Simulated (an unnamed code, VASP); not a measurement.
**One calculation of Ru, two programs**

```
CELL_PARAMETERS angstrom
0.00000 2.70714 2.70714
2.70714 0.00000 2.70714
2.70714 2.70714 0.00000
ATOMIC_POSITIONS crystal
Ru 0.12500 0.12500 0.12500
Ru 0.87500 0.87500 0.87500
```

Alike in both runs: task single point; functional r2SCAN; k mesh 11 × 11 × 11; occupations fermi-dirac, width 0.1 eV; no spin polarisation.

|  | VASP | unnamed code |
| --- | --- | --- |
| version | VASP 6.6.1 | unnamed code |
| potentials or method | VASP PAW PBE potentials, release 64 (Ru_pv) | plane waves (500 eV) with PAW, scalar-relativistic |
| plane-wave cutoff (eV) | 520 | 500 |
| valence electrons in the cell | 28 | 32 |

The unnamed code gave:

```
pressure (GPa) : 0.0
```

Question: Estimate VASP's values.

Answer: Pressure (GPa): 0.8.

VASP's potentials were made for PBE, not for r2SCAN. VASP's potentials hold 28 valence electrons a cell and the unnamed code's 32, so a difference there can come from the potentials and not from the codes.

Run times:

- unnamed code: 8.9 s of wall time on 1 thread of an Intel Xeon Platinum 8259CL (Skylake/Cascade Lake), started by `dft run input.yaml --threads 1 --pin off --max-ram 3584MiB --backend cpu --events-out ev --progress --plain --runs-dir out`.

Each time is that of a single run on a host shared with other jobs, which can slow it. A time includes anything else that the run computed. The unnamed code was a development build. These times show the scale of the cost.
